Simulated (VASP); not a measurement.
# MoS2 (P6_3/mmc) in VASP: relaxation of shape and atoms at fixed volume with PBE+D3(BJ)

Aim: the relaxation of shape and atoms at fixed volume of MoS2 with PBE+D3(BJ).

Program: VASP 6.6.1. These are calculated values, not measurements. Logs are shortened: lines on timing, memory, paths and dates and some standing lists are left out, and cuts for length are marked.

**1. The cell of the first run**

Symmetry: P6_3/mmc, No. 194, hexagonal system. The conventional cell has a = 3.199 Å, b = 3.199 Å, c = 12.771 Å, α = 90.00°, β = 90.00°, γ = 120.00°. Within 3.2 Å of Mo (site symmetry -6m2) lie 6 S at 2.43 Å and 6 Mo at 3.20 Å. S (site symmetry 3m) has 3 Mo at 2.43 Å and 7 S at 3.16 to 3.20 Å within 3.2 Å.

**2. Relaxation of shape and atoms at fixed volume, PBE+D3(BJ) (18.87 Å³/atom)**

Input file INCAR:

```
  PREC = Accurate
  ENCUT = 500
  EDIFF = 1E-7
  ISMEAR = 0
  SIGMA = 0.02
  LREAL = False
  LASPH = True
  NELM = 120
  ALGO = Normal
  ISIF = 4
  LWAVE = False
  LCHARG = False
  GGA = PE
  IVDW = 12
  IBRION = 2
  NSW = 50
  EDIFFG = -0.01
  GGA_COMPAT = False
  NELMIN = 4
```

Input file KPOINTS:

```
regular mesh
0
Gamma
  12 12 4
```

Input file POSCAR:

```
MoS2
1.0
    3.1994053166      0.0000000000      0.0000000000
   -1.5997026583      2.7707662812      0.0000000000
    0.0000000000      0.0000000000     12.7706944776
Mo S
2 4
Direct
    0.3333333333      0.6666666667      0.2500000000
    0.6666666667      0.3333333333      0.7500000000
    0.3333333333      0.6666666667      0.6264113613
    0.6666666667      0.3333333333      0.1264113613
    0.3333333333      0.6666666667      0.8735886387
    0.6666666667      0.3333333333      0.3735886387
```

Potentials or basis: VASP PAW PBE potentials, release 64 (Mo_sv, S).

On the command line:

```console
$ cat potpaw_PBE.64/Mo_sv/POTCAR potpaw_PBE.64/S/POTCAR > POTCAR
$ mpirun -np 1 vasp_std > vasp.out
```

OUTCAR:

```text
PREC = Accurate
   ENCUT = 500
   EDIFF = 1E-7
   ISMEAR = 0
   LREAL = False
   LASPH = True
   NELM = 120
   ISIF = 4
   GGA = PE
   IVDW = 12
   IBRION = 2
   NSW = 50
   EDIFFG = -0.01
   NELMIN = 4
 IVDW          = 12

 ion  position               nearest neighbor table
   1  0.333  0.667  0.250-   4 2.43   6 2.43   4 2.43   6 2.43   4 2.43   6 2.43
   2  0.667  0.333  0.750-   3 2.43   5 2.43   3 2.43   5 2.43   3 2.43   5 2.43
   3  0.333  0.667  0.626-   2 2.43   2 2.43   2 2.43
   4  0.667  0.333  0.126-   1 2.43   1 2.43   1 2.43
   5  0.333  0.667  0.874-   2 2.43   2 2.43   2 2.43
   6  0.667  0.333  0.374-   1 2.43   1 2.43   1 2.43

  LATTYP: Found a hexagonal cell.
 ALAT       =     3.1994053166
 C/A-ratio  =     3.9915838144

  Lattice vectors:

 A1 = (   3.1994053166,   0.0000000000,   0.0000000000)
 A2 = (  -1.5997026583,   2.7707662812,   0.0000000000)
 A3 = (   0.0000000000,   0.0000000000,  12.7706944776)

Analysis of symmetry for initial positions (statically):
=====================================================================
 Subroutine PRICEL returns:
 Original cell was already a primitive cell.

 Routine SETGRP: Setting up the symmetry group for a
 hexagonal supercell.

 Subroutine GETGRP returns: Found 24 space group operations
 (whereof 12 operations were pure point group operations)
 out of a pool of 24 trial point group operations.

The static configuration has the point symmetry D_3d.
 The point group associated with its full space group is D_6h.

Analysis of symmetry for dynamics (positions and initial velocities):
=====================================================================
 Subroutine PRICEL returns:
 Original cell was already a primitive cell.

 Routine SETGRP: Setting up the symmetry group for a
 hexagonal supercell.

 Subroutine GETGRP returns: Found 24 space group operations
 (whereof 12 operations were pure point group operations)
 out of a pool of 24 trial point group operations.

The dynamic configuration has the point symmetry D_3d.
 The point group associated with its full space group is D_6h.

 Subroutine INISYM returns: Found 24 space group operations
 (whereof 12 operations are pure point group operations),
 and found     1 'primitive' translations

----------------------------------------------------------------------------------------

                                     Primitive cell

  volume of cell :     113.2097

  direct lattice vectors                    reciprocal lattice vectors
     3.199405317  0.000000000  0.000000000     0.312558085  0.180455495  0.000000000
    -1.599702658  2.770766281  0.000000000     0.000000000  0.360910989  0.000000000
     0.000000000  0.000000000 12.770694478     0.000000000  0.000000000  0.078304277

  length of vectors
     3.199405317  3.199405317 12.770694478     0.360910989  0.360910989  0.078304277

  position of ions in fractional coordinates (direct lattice)
     0.333333333  0.666666667  0.250000000
     0.666666667  0.333333333  0.750000000
     0.333333333  0.666666667  0.626411361
     0.666666667  0.333333333  0.126411361
     0.333333333  0.666666667  0.873588639
     0.666666667  0.333333333  0.373588639

  ion indices of the primitive-cell ions
   primitive index   ion index
                 1           1
                 2           2
                 3           3
                 4           4
                 5           5
                 6           6

----------------------------------------------------------------------------------------

 KPOINTS: regular mesh

Automatic generation of k-mesh.
 Grid dimensions read from file:
 generate k-points for:   12   12    4

 Generating k-lattice:

  Cartesian coordinates                     Fractional coordinates (reciprocal lattice)
     0.026046507  0.015037958  0.000000000     0.083333333  0.000000000  0.000000000
     0.000000000  0.030075916  0.000000000     0.000000000  0.083333333  0.000000000
     0.000000000  0.000000000  0.019576069     0.000000000  0.000000000  0.250000000

  Length of vectors
     0.030075916  0.030075916  0.019576069

  Shift w.r.t. Gamma in fractional coordinates (k-lattice)
     0.000000000  0.000000000  0.000000000

 Subroutine IBZKPT returns following result:
 ===========================================

 Found     57 irreducible k-points:

 Following reciprocal coordinates:
            Coordinates               Weight
  0.000000  0.000000  0.000000      1.000000
  0.083333  0.000000  0.000000      6.000000
  0.166667  0.000000  0.000000      6.000000
  0.250000  0.000000  0.000000      6.000000
  0.333333  0.000000  0.000000      6.000000
  0.416667 -0.000000  0.000000      6.000000
[... 16 lines left out ...]
  0.250000  0.000000  0.250000     12.000000
  0.333333  0.000000  0.250000     12.000000
 [... further k-points ...]
   k-points           NKPTS =     57   k-points in BZ     NKDIM =     57   number of bands    NBANDS=     31
   number of dos      NEDOS =    301   number of ions     NIONS =      6
   total plane-waves  NPLWV =  55296
   dimension x,y,z NGX =    24 NGY =   24 NGZ =   96
   dimension x,y,z NGXF=    48 NGYF=   48 NGZF=  192
   ions per type =               2   4
   NGX,Y,Z   is equivalent  to a cutoff of  12.47, 12.47, 12.50 a.u.
   NGXF,Y,Z  is equivalent  to a cutoff of  24.94, 24.94, 24.99 a.u.
 SYSTEM =  unknown system
   PREC   = accura    normal or accurate (medium, high low for compatibility)
   ISTART =      0    job   : 0-new  1-cont  2-samecut
   ICHARG =      2    charge: 1-file 2-atom 10-const
   ISPIN  =      1    spin polarized calculation?
   LNONCOLLINEAR =      F non collinear calculations
   LSORBIT =      F    spin-orbit coupling
   LASPH  =      T    aspherical Exc in radial PAW
   ENCUT  =  500.0 eV  36.75 Ry    6.06 a.u.   5.83  5.83 23.28*2*pi/ulx,y,z
   NELM   =    120;   NELMIN=  4; NELMDL= -5     # of ELM steps
   EDIFF  = 0.1E-06   stopping-criterion for ELM
   LREAL  =      F    real-space projection
   EDIFFG = -.1E-01   stopping-criterion for IOM
   NSW    =     50    number of steps for IOM
   IBRION =      2    ionic relax: 0-MD 1-quasi-New 2-CG
   NFREE  =      1    steps in history (QN), initial steepest desc. (CG)
   ISIF   =      4    stress and relaxation
   ISYM   =      2    0-nonsym 1-usesym 2-fastsym
   POTIM  = 0.5000    time-step for ionic-motion
   TEBEG  =    0.0;   TEEND  =   0.0 temperature during run
   PSTRESS=    0.0 pullay stress
   NELECT =      52.0000    total number of electrons
   NUPDOWN=      -1.0000    fix difference up-down
   EMIN   =  10.00;   EMAX   =-10.00  energy-range for DOS
   EFERMI =   0.00;   METHOD = LEGACY
   ISMEAR =     0;   SIGMA  =   0.02  broadening in eV -4-tet -1-fermi 0-gaus
   EFERMI_NEDOS =   21; number of points for ismear=-14 and -15
   IALGO  =     38    algorithm
   IMIX   =      4    mixing-type and parameters
     AMIX     =   0.40;   BMIX     =  1.00
     AMIX_MAG =   1.60;   BMIX_MAG =  1.00
  volume/ion in A,a.u.               =      18.87       127.33
  Fermi-wavevector in a.u.,A,eV,Ry     =   1.263130  2.386970 21.708060  1.595497
  Thomas-Fermi vector in A             =   2.396503
   LORBIT       =      0    0 simple, 1 ext, 2 COOP (PROOUT), +10 PAW based schemes
   GGA     = PE    functional components
   LHFCALC =     F    Hartree Fock is set to
   AEXX    =    0.0000 exact exchange contribution
   IVDW    =    12    specifies the selected vdW correction
   LEPSILON=     F    determine dielectric tensor
   LRPA    =     F    only Hartree local field effects (RPA)
 conjugate gradient relaxation of ions
 non-spin polarized calculation
 Gauss-broadening in eV      SIGMA  =   0.02
  energy-cutoff  :      500.00
  volume of cell :      113.21
 maximum number of plane-waves:      2900
 NGX is ok and might be reduce to    24

--------------------------------------- Ionic step        1  -------------------------------------------

 number of electron      52.0000001 magnetization

 Free energy of the ion-electron system (eV)
  ---------------------------------------------------
  ext. energy  EPLUGINS =         0.00000000
  ---------------------------------------------------
  free energy    TOTEN  =       -43.64899858 eV

  energy without entropy =      -43.64899858  energy(sigma->0) =      -43.64899858

------------------------ aborting loop because EDIFF is reached ----------------------------------------

 Edisp (eV)   -2.40292

 E8    (eV) :    -0.9699

  FORCE on cell =-STRESS in cart. coord.  units (eV):
  Direction    XX          YY          ZZ          XY          YZ          ZX
  --------------------------------------------------------------------------------------
  -------------------------------------------------------------------------------------
  Total      -3.96584    -3.96584    -4.16349     0.00000     0.00000     0.00000
  in kB     -56.12570   -56.12570   -58.92288     0.00000     0.00000     0.00000
  external pressure =      -57.06 kB  Pullay stress =        0.00 kB
[... 157 lines left out ...]
  energy  without entropy=      -46.0823784153  energy(sigma->0) =      -46.08237842

--------------------------------------- Ionic step        5  -------------------------------------------

 number of electron      51.9999992 magnetization

 Free energy of the ion-electron system (eV)
  ---------------------------------------------------
  ext. energy  EPLUGINS =         0.00000000
  ---------------------------------------------------
  free energy    TOTEN  =       -43.68129469 eV

  energy without entropy =      -43.68129469  energy(sigma->0) =      -43.68129469

 E-fermi :   6.8839     XC(G=0): -10.4269

 val. band max:        6.6305406656   @ k =   0.0000   0.0000   0.0000
 cond. band min:       7.7896607416   @ k =   0.1667   0.1667   0.0000
 fundamental gap:      1.1591200760
 Fermi energy:         6.8839046713

 k-point     1 :       0.0000    0.0000    0.0000
  band No.  band energies     occupation
      1     -54.7085      2.00000
      2     -54.7085      2.00000
      3     -28.8553      2.00000
      4     -28.8552      2.00000
      5     -28.6402      2.00000
      6     -28.6402      2.00000
[... 805 lines left out ...]
     30       8.6942      0.00000
     31       9.4449      0.00000

 [... further k-points ...]

------------------------ aborting loop because EDIFF is reached ----------------------------------------

 Edisp (eV)   -2.40527

 E8    (eV) :    -0.9713

  FORCE on cell =-STRESS in cart. coord.  units (eV):
  Direction    XX          YY          ZZ          XY          YZ          ZX
  --------------------------------------------------------------------------------------
  -------------------------------------------------------------------------------------
  Total      -1.62406    -1.62406    -1.57609     0.00000     0.00000    -0.00000
  in kB     -22.98424   -22.98424   -22.30525     0.00000     0.00000    -0.00000
  external pressure =      -22.76 kB  Pullay stress =        0.00 kB
[... 21 lines left out ...]
  FREE ENERGIE OF THE ION-ELECTRON SYSTEM (eV)
  ---------------------------------------------------
  free  energy   TOTEN  =       -46.0865633837 eV

  energy  without entropy=      -46.0865633837  energy(sigma->0) =      -46.08656338

 reached required accuracy - stopping structural energy minimisation
```

It took 10 min on 1 thread of Intel Xeon 8259CL, shared host; peak memory 0.34 GiB.

What came out:

| Property | Result |
| --- | --- |
| Free energy | -46.0866 eV |
| Energy gained by relaxing | 5.8 meV/atom |
| Ionic steps | 5 |
| Pressure after relaxing | -2.3 GPa |
| Largest force after relaxing | 0.010 eV/Å |
| Band gap on the k mesh | 1.16 eV (least direct gap 1.67 eV) |
| Dispersion energy per atom | -0.401 eV |

Forces on the atoms (eV/Å):
```
Mo   0.000  0.000  0.000
Mo   0.000  0.000  0.000
S    0.000  0.000 -0.010
S    0.000  0.000 -0.010
S    0.000  0.000  0.010
S    0.000  0.000  0.010
```

The path:
```tsv
step	energy change (eV)	largest force (eV/Å)	pressure (GPa)	volume (Å³)
1	0.0000	0.4390	-5.71	113.21
2	-0.0195	0.0348	-3.86	113.21
3	-0.0196	0.0203	-3.80	113.21
4	-0.0305	0.0062	-3.08	113.21
5	-0.0346	0.0099	-2.28	113.21
```

Final structure:
```xyz
6
Lattice="3.1732 0.0000 0.0000 -1.5866 2.7481 0.0000 0.0000 0.0000 12.9827" Properties=species:S:1:pos:R:3 pbc="T T T"
Mo    0.0000    1.8320    3.2457
Mo    1.5866    0.9160    9.7370
S     0.0000    1.8320    8.1742
S     1.5866    0.9160    1.6829
S     0.0000    1.8320   11.2998
S     1.5866    0.9160    4.8085
```

A k mesh can miss the band edges.
